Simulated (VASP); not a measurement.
Here is a VASP 6.6.1 calculation.

File POSCAR:

```
TiRuN2
1.0
    3.0898383595      0.0000000000      0.0000000000
   -1.5449191797      2.6758785129      0.0000000000
    0.0000000000      0.0000000000      5.2217245050
Ti Ru N
1 1 2
Direct
    0.0000000000      0.0000000000      0.9613258651
    0.3333333333      0.6666666667      0.4011775033
    0.3333333333      0.6666666667      0.7872498362
    0.6666666667      0.3333333333      0.2222467854
```

The input INCAR.step1:

```
  ALGO = Normal
  EDIFF = 1E-5
  ENCUT = 660
  GGA = PE
  GGA_COMPAT = False
  ISMEAR = 0
  LASPH = True
  LCHARG = False
  LREAL = False
  LWAVE = True
  NBANDS = 26
  NELM = 120
  PREC = Accurate
  SIGMA = 0.1
```

The input INCAR.step2:

```
  ALGO = Normal
  EDIFF = 1E-6
  ENCUT = 660
  GGA_COMPAT = False
  ISIF = 2
  ISMEAR = 0
  ISTART = 1
  LASPH = True
  LCHARG = False
  LMIXTAU = True
  LREAL = False
  LWAVE = False
  METAGGA = R2SCAN
  NBANDS = 26
  NELM = 120
  PREC = Accurate
  SIGMA = 0.1
```

File KPOINTS:

```
k-points
0
Gamma
  12 12 8
```

Potentials or basis: VASP PAW PBE potentials, release 64 (Ti_sv, Ru_pv, N).

Launch:

```sh
$ cat potpaw_PBE.64/Ti_sv/POTCAR potpaw_PBE.64/Ru_pv/POTCAR potpaw_PBE.64/N/POTCAR > POTCAR
$ cp INCAR.step1 INCAR
$ mpirun -np 1 vasp_std > vasp.out
$ cp INCAR.step2 INCAR
$ mpirun -np 1 vasp_std > vasp.out
```

Q: Predict the pressure.

A: -2.4 GPa.

Q: Estimate the largest force.

A: 0.133 eV/Å.

Forces in eV/Å, atoms in the order of the input:
```
Ti   0.000  0.000 -0.132
Ru   0.000  0.000  0.117
N    0.000  0.000  0.133
N    0.000  0.000 -0.118
```

Caveat: the PAW data sets were made with another functional, which shifts forces and pressure a little.

Cost: the r2SCAN single point behind this (4 atoms in its input) needed 11 min of wall time on one MPI rank of virtual AMD Turin. The host was shared, so the time is rough.
